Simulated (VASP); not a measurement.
# Cd (P6_3/mmc) in VASP: single point with PBE+D3(BJ)

Aim: the single point of Cd with PBE+D3(BJ).

All numbers are computed with VASP 6.6.1; they aren't measurements. Logs are shortened: lines on timing, memory, paths and dates and some standing lists are left out, and cuts for length are marked.

### 1 The cell of the first run

Symmetry: P6_3/mmc, No. 194, hexagonal system. Conventional cell: a = 3.546 Å, b = 3.546 Å, c = 5.628 Å, α = 90.00°, β = 90.00°, γ = 120.00°. Within 4.6 Å of Cd (site symmetry -6m2) lie 12 Cd at 3.48 to 3.55 Å.

### 2 Single point, PBE+D3(BJ)

INCAR

```
ALGO = Normal ; EDIFF = 1E-6
ENCUT = 520 ; GGA = PE
ISIF = 2 ; ISMEAR = 0
IVDW = 12 ; LASPH = T
LCHARG = F ; LREAL = F
LWAVE = F ; NBANDS = 19
NELM = 60 ; PREC = Accurate
SIGMA = 0.1
```

KPOINTS

```
k-points
0
Gamma
  6 6 4
```

POSCAR

```
Cd
1.0
    3.5455067445      0.0000000000      0.0000000000
   -1.7727533723      3.0704989100      0.0000000000
    0.0000000000      0.0000000000      5.6279911019
Cd
2
Direct
    0.6666666667      0.3333333333      0.7500000000
    0.3333333333      0.6666666667      0.2500000000
```

Potentials or basis: VASP PAW PBE potentials, release 64 (Cd).

Run with:

```sh
$ cat potpaw_PBE.64/Cd/POTCAR > POTCAR
$ mpirun -np 1 vasp_std > vasp.out
```

OUTCAR:

```text
EDIFF = 1E-6
   ENCUT = 520
   GGA = PE
   ISIF = 2
   ISMEAR = 0
   IVDW = 12
   LASPH = T
   LREAL = F
   NELM = 60
   PREC = Accurate
 IVDW          = 12

 ion  position               nearest neighbor table
   1  0.667  0.333  0.750-   2 3.48   2 3.48   2 3.48   2 3.48   2 3.48   2 3.48
   2  0.333  0.667  0.250-   1 3.48   1 3.48   1 3.48   1 3.48   1 3.48   1 3.48

  LATTYP: Found a hexagonal cell.
 ALAT       =     3.5455067445
 C/A-ratio  =     1.5873587353

  Lattice vectors:

 A1 = (   3.5455067445,   0.0000000000,   0.0000000000)
 A2 = (  -1.7727533723,   3.0704989100,   0.0000000000)
 A3 = (   0.0000000000,   0.0000000000,   5.6279911019)

Analysis of symmetry for initial positions (statically):
=====================================================================
 Subroutine PRICEL returns:
 Original cell was already a primitive cell.

 Routine SETGRP: Setting up the symmetry group for a
 hexagonal supercell.

 Subroutine GETGRP returns: Found 24 space group operations
 (whereof 12 operations were pure point group operations)
 out of a pool of 24 trial point group operations.

The static configuration has the point symmetry D_3d.
 The point group associated with its full space group is D_6h.

Analysis of symmetry for dynamics (positions and initial velocities):
=====================================================================
 Subroutine PRICEL returns:
 Original cell was already a primitive cell.

 Routine SETGRP: Setting up the symmetry group for a
 hexagonal supercell.

 Subroutine GETGRP returns: Found 24 space group operations
 (whereof 12 operations were pure point group operations)
 out of a pool of 24 trial point group operations.

The dynamic configuration has the point symmetry D_3d.
 The point group associated with its full space group is D_6h.

 Subroutine INISYM returns: Found 24 space group operations
 (whereof 12 operations are pure point group operations),
 and found     1 'primitive' translations

----------------------------------------------------------------------------------------

                                     Primitive cell

  volume of cell :      61.2690

  direct lattice vectors                    reciprocal lattice vectors
     3.545506744  0.000000000  0.000000000     0.282047130  0.162839986  0.000000000
[... 76 lines left out ...]
   ISPIN  =      1    spin polarized calculation?
   LNONCOLLINEAR =      F non collinear calculations
   LSORBIT =      F    spin-orbit coupling
   LASPH  =      T    aspherical Exc in radial PAW
   ENCUT  =  520.0 eV  38.22 Ry    6.18 a.u.   6.59  6.59 10.46*2*pi/ulx,y,z
   NELM   =     60;   NELMIN=  2; NELMDL= -5     # of ELM steps
   EDIFF  = 0.1E-05   stopping-criterion for ELM
   LREAL  =      F    real-space projection
   EDIFFG = 0.1E-04   stopping-criterion for IOM
   NSW    =      0    number of steps for IOM
   IBRION =     -1    ionic relax: 0-MD 1-quasi-New 2-CG
   NFREE  =      0    steps in history (QN), initial steepest desc. (CG)
   ISIF   =      2    stress and relaxation
   ISYM   =      2    0-nonsym 1-usesym 2-fastsym
   POTIM  = 0.5000    time-step for ionic-motion
   TEBEG  =    0.0;   TEEND  =   0.0 temperature during run
   PSTRESS=    0.0 pullay stress
   NELECT =      24.0000    total number of electrons
   NUPDOWN=      -1.0000    fix difference up-down
   EMIN   =  10.00;   EMAX   =-10.00  energy-range for DOS
   EFERMI =   0.00;   METHOD = LEGACY
   ISMEAR =     0;   SIGMA  =   0.10  broadening in eV -4-tet -1-fermi 0-gaus
   EFERMI_NEDOS =   21; number of points for ismear=-14 and -15
   IALGO  =     38    algorithm
   IMIX   =      4    mixing-type and parameters
     AMIX     =   0.40;   BMIX     =  1.00
     AMIX_MAG =   1.60;   BMIX_MAG =  1.00
  volume/ion in A,a.u.               =      30.63       206.73
  Fermi-wavevector in a.u.,A,eV,Ry     =   1.197839  2.263587 19.521879  1.434818
  Thomas-Fermi vector in A             =   2.333743
   LORBIT       =      0    0 simple, 1 ext, 2 COOP (PROOUT), +10 PAW based schemes
   GGA     = PE    functional components
   LHFCALC =     F    Hartree Fock is set to
   AEXX    =    0.0000 exact exchange contribution
   IVDW    =    12    specifies the selected vdW correction
   LEPSILON=     F    determine dielectric tensor
   LRPA    =     F    only Hartree local field effects (RPA)
 non-spin polarized calculation
 Gauss-broadening in eV      SIGMA  =   0.10
  energy-cutoff  :      520.00
  volume of cell :       61.27
 maximum number of plane-waves:      1689
 NGX is ok and might be reduce to    28
   NGX = 13   NGY = 13   NGZ = 21

 number of electron      23.9999996 magnetization

 Free energy of the ion-electron system (eV)
  ---------------------------------------------------
  ext. energy  EPLUGINS =         0.00000000
  ---------------------------------------------------
  free energy    TOTEN  =        -1.08593619 eV

  energy without entropy =       -1.07952957  energy(sigma->0) =       -1.08273288

 E-fermi :   0.6435     XC(G=0):  -9.2888

 val. band max:        0.5834419552   @ k =   0.3333   0.1667   0.0000
 cond. band min:       0.7212380286   @ k =   0.3333   0.3333   0.5000
 fundamental gap:      0.1377960734
 Fermi energy:         0.6434811270

 k-point     1 :       0.0000    0.0000    0.0000
  band No.  band energies     occupation
      1      -7.8105      2.00000
      2      -7.6242      2.00000
      3      -7.6242      2.00000
      4      -7.6236      2.00000
      5      -7.5802      2.00000
      6      -7.5802      2.00000
[... 439 lines left out ...]
      6      -7.5054      2.00000
[... 11 lines left out ...]
     18      10.0482      0.00000
     19      12.5797      0.00000

------------------------ aborting loop because EDIFF is reached ----------------------------------------

 Edisp (eV)   -0.62722

 E8    (eV) :    -0.2811

  FORCE on cell =-STRESS in cart. coord.  units (eV):
  Direction    XX          YY          ZZ          XY          YZ          ZX
  --------------------------------------------------------------------------------------
  -------------------------------------------------------------------------------------
  Total      -2.24513    -2.24513    -1.70163     0.00000     0.00000     0.00000
  in kB     -58.70990   -58.70990   -44.49740     0.00000     0.00000     0.00000
  external pressure =      -53.97 kB  Pullay stress =        0.00 kB

 VOLUME and BASIS-vectors are now :
 -----------------------------------------------------------------------------
  energy-cutoff  :      520.00
  volume of cell :       61.27
      direct lattice vectors                 reciprocal lattice vectors
     3.545506744  0.000000000  0.000000000     0.282047130  0.162839986  0.000000000
    -1.772753372  3.070498910  0.000000000     0.000000000  0.325679972  0.000000000
     0.000000000  0.000000000  5.627991102     0.000000000  0.000000000  0.177683294

 POSITION                                       TOTAL-FORCE (eV/Angst)
 -----------------------------------------------------------------------------------
      1.77275      1.02350      4.22099         0.000000      0.000000      0.000000
     -0.00000      2.04700      1.40700        -0.000000     -0.000000      0.000000
 -----------------------------------------------------------------------------------
    total drift:                               -0.000000      0.000000     -0.000000

  FREE ENERGIE OF THE ION-ELECTRON SYSTEM (eV)
  ---------------------------------------------------
  free  energy   TOTEN  =        -1.7131590779 eV

  energy  without entropy=       -1.7067524604  energy(sigma->0) =       -1.70995577
```

It took 18 s on 1 thread of Oxide Virtual Turin-like, shared host; peak memory 0.15 GiB.

What came out:

- Free energy: -1.7132 eV
- Pressure: -5.4 GPa
- Band gap on the k mesh: zero (bands 12 and 13 overlap by 1.15 eV)
- Dispersion energy per atom: -0.314 eV

Caveat: the cell stands under tension.

The gap in the log of VASP goes by the Fermi energy; the results here count the filled bands.